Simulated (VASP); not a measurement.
Zr4InAs3, 8 atoms in the cell. It takes space group I4/mmm (No. 139, tetragonal). Conventional cell: a = 5.554 Å, b = 5.554 Å, c = 11.066 Å, α = 90.00°, β = 90.00°, γ = 90.00°. Zr (site symmetry mmm) has 4 As at 2.77 to 2.78 Å and 2 In at 2.78 Å within 3.6 Å. Within 3.5 Å of Zr (site symmetry 4mm) lie 5 As at 2.62 to 2.78 Å and 1 In at 2.91 Å. Within 3.7 Å of In (site symmetry 4/mmm) lie 6 Zr at 2.78 to 2.91 Å. Within 3.6 Å of As (site symmetry -4m2) lie 6 Zr at 2.77 to 2.78 Å. Within 3.5 Å of As (site symmetry 4/mmm) lie 6 Zr at 2.62 to 2.78 Å. The cell was generated, and may not be a known phase.

| Property | Result |
| --- | --- |
| Program | VASP 6.6.1 |
| Task | single point |
| Functional | PBE |
| Potentials or basis | VASP PAW PBE potentials, release 64 (Zr_sv, In_d, As) |
| Cutoff | 500 eV |
| k mesh | 4 × 4 × 4 |
| Occupations | gaussian, width 0.1 eV |
| Spin | no spin polarisation |
| Dipole correction | no |
| Further INCAR settings | ALGO = Normal; EDIFF = 1e-06; NBANDS = 48 |

Potentials or basis: VASP PAW PBE potentials, release 64 (Zr_sv, In_d, As).

Run with:

```bash
$ cat potpaw_PBE.64/Zr_sv/POTCAR potpaw_PBE.64/In_d/POTCAR potpaw_PBE.64/As/POTCAR > POTCAR
$ mpirun -np 1 vasp_std > vasp.out
```

Hardware: 1 thread of Intel(R) Xeon(R) Processor (Emerald Rapids), with other jobs on the host.

Task: How long does it take, and how much memory?

Result: Wall time 2.6 min on 1 thread of Intel(R) Xeon(R) Processor (Emerald Rapids), on a shared host, peak memory 0.39 GiB. Counts: scf iterations 14, k points 13.
